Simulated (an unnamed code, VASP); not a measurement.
CrCuO2 in VASP and in the unnamed code

```
CELL_PARAMETERS angstrom
1.35673 0.78331 5.20171
-1.35673 0.78331 5.20171
0.00000 -1.56662 5.20171
ATOMIC_POSITIONS crystal
Cr 0.50000 0.50000 0.50000
Cu 0.00000 0.00000 0.00000
O 0.10792 0.10792 0.10792
O 0.89208 0.89208 0.89208
```

Change from the starting cell: volume scaled by 0.76, PAW files.

Alike in both runs: task single point; functional PBEsol; k mesh 11 × 11 × 11; occupations fermi-dirac, width 0.08 eV; collinear spin.

|  | VASP | unnamed code |
| --- | --- | --- |
| version | VASP 6.6.1 | unnamed code |
| potentials or method | VASP PAW PBE potentials, release 64 (Cr_pv, Cu, O) | PAW with the unnamed code's default frozen-core files, scalar-relativistic |
| plane-wave cutoff (eV) | 600 | 420 |
| valence electrons in the cell | 35 | 45 |

VASP gave:

| Quantity | Value |
| --- | --- |
| pressure (GPa) | 88.1 |
| traceless stress, the component that is largest in VASP (GPa) | 24.30 |
| rms of the force components (eV/Å) | 0.427 |
| net moment per atom (μB) | 0.73 |
| size of the moment on the site where the two differ most (μB) | 2.62 |

Estimate the unnamed code's values.

pressure (GPa): 86.3; traceless stress, the component that is largest in VASP (GPa): 23.24; rms of the force components (eV/Å): 0.428; net moment per atom (μB): 0.73; size of the moment on the site where the two differ most (μB): 2.09.

VASP's potentials were made for PBE, not for PBEsol. Site moments also hang on the region over which each program counts them. Atom by atom the forces differ by 0.001 eV/Å (rms over components). Both programs put the cell under a high pressure, so it lies far from rest at this level. VASP's potentials hold 35 valence electrons a cell and the unnamed code's 45, so a difference there can come from the potentials and not from the codes.

Noted on VASP's run: the cell as given lies far from equilibrium.

Cost of the runs:

- unnamed code: 36 s of wall time on 2 threads of an Arm Neoverse N1, started by `dft run input.yaml --threads 2 --pin off --max-ram 6144MiB --backend cpu --events-out ev --progress --plain --runs-dir out`.

Each run was timed once on a host shared with other jobs, which can slow it. A run may also have computed things that aren't shown. The unnamed code was a development build.
